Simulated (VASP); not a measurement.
Write the native input for VASP 6.6.1 that does the following.

| Quantity | Value |
| --- | --- |
| Task | single point |
| Functional | PBE |
| Potentials or basis | VASP PAW PBE potentials, release 64 (Pt, Cl) |
| Cutoff | 520 eV |
| k mesh | 5 × 5 × 1 |
| Occupations | gaussian, width 0.1 eV |
| Spin | no spin polarisation |
| Dipole correction | yes |
| Further INCAR settings | ALGO = Normal; EDIFF = 1e-06; NBANDS = 76 |

The structure of Pt12Cl lies in POSCAR:

```
Pt12Cl
1.0
    5.6143281324      0.0000000000      0.0000000000
    0.0000000000      5.6143281324      0.0000000000
    0.0000000000      0.0000000000     19.3513900830
Pt Cl
12 1
Direct
    0.2500000000      0.2500000000      0.2067034969
    0.2500000000      0.7500000000      0.2067034969
    0.7500000000      0.2500000000      0.2067034969
    0.7500000000      0.7500000000      0.2067034969
    0.0000000000      0.0000000000      0.3062505491
    0.0000000000      0.5000000000      0.3062505491
    0.5000000000      0.0000000000      0.3062505491
    0.5000000000      0.5000000000      0.3062505491
    0.2500000000      0.2500000000      0.4057274464
    0.2500000000      0.7500000000      0.4057274464
    0.7500000000      0.2500000000      0.4057274464
    0.7500000000      0.7500000000      0.4057274464
    0.2500000000      0.2500000000      0.5236478249
```

One way to write it, as run:

INCAR

```
PREC = Accurate
ENCUT = 520
EDIFF = 1E-6
ISMEAR = 0
SIGMA = 0.1
LREAL = False
LASPH = True
NELM = 60
ALGO = Normal
ISIF = 2
LWAVE = False
LCHARG = True
LDIPOL = True
IDIPOL = 3
DIPOL = 0.5 0.5 0.323
GGA = PE
LELF = True
LVHAR = True
LVACPOTAV = True
NBANDS = 76
```

KPOINTS

```
Automatic mesh
0
Gamma
  5 5 1
```

Potentials or basis: VASP PAW PBE potentials, release 64 (Pt, Cl).

Command:

```console
$ cat potpaw_PBE.64/Pt/POTCAR potpaw_PBE.64/Cl/POTCAR > POTCAR
$ mpirun -np 1 vasp_std > vasp.out
```

Results of the run:

The largest force is 0.945 eV/Å and the band gap on the k mesh is zero (an odd number of electrons rules out a gap without spin polarisation).

Caveat: spin-orbit coupling is left out, which moves the levels of the heavy elements.

Run time: 8.4 min on 1 thread of Intel(R) Xeon(R) 6975P-C (Granite Rapids), with other jobs on the host, peak memory 0.65 GiB.
